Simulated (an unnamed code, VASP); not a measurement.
# Two plane-wave programs on Zr

```
Zr
1.0
     3.23200    0.00000    0.00000
    -1.61600    2.79899    0.00000
     0.00000    0.00000    5.14700
Zr
2
Cartesian
  0.2121 2.0781 0.9868
  1.6160 0.9330 3.8603
```

Alike in both runs: task single point; functional PBEsol; k mesh 18 × 18 × 10; occupations gaussian, width 0.15 eV; no spin polarisation.

|  | VASP | unnamed code |
| --- | --- | --- |
| version | VASP 6.6.1 | unnamed code |
| potentials or method | VASP PAW PBE potentials, release 64 (Zr_sv) | scalar-relativistic, plane waves, PAW |
| plane-wave cutoff (eV) | 500 | 420 |
| valence electrons in the cell | 24 | 24 |

|  | VASP | unnamed code | unnamed code less VASP |
| --- | --- | --- | --- |
| gap on the k mesh at the Fermi level (eV) | none | none | - |
| pressure (GPa) | -0.6 | -0.7 | -0.09 |
| traceless stress, the component that is largest in VASP (GPa) | -2.97 | -2.94 | +0.021 |
| rms of the force components (eV/Å) | 0.911 | 0.905 | -0.0062 |

VASP's potentials were made for PBE, not for PBEsol. Atom by atom the forces differ by 0.006 eV/Å (rms over components). A gap of «none» marks a metal or a gap that the smearing closes.

Cost of the runs:

|  | VASP | unnamed code |
| --- | --- | --- |
| wall time | not given | 59 s |
| run on | 1 core | 1 thread |
| processor | Intel Xeon 6975P-C (Granite Rapids) | Arm Neoverse V1 |
| launch command | `mpirun -np 1 vasp_std > vasp.out` | `dft run input.yaml --threads 1 --pin off --max-ram 2560MiB --backend cpu --events-out ev --progress --plain --runs-dir out` |

Each run was timed once on a shared host, so it is rough. A run may also have computed things that aren't shown. The unnamed code was a development build. These times show the scale of the cost.
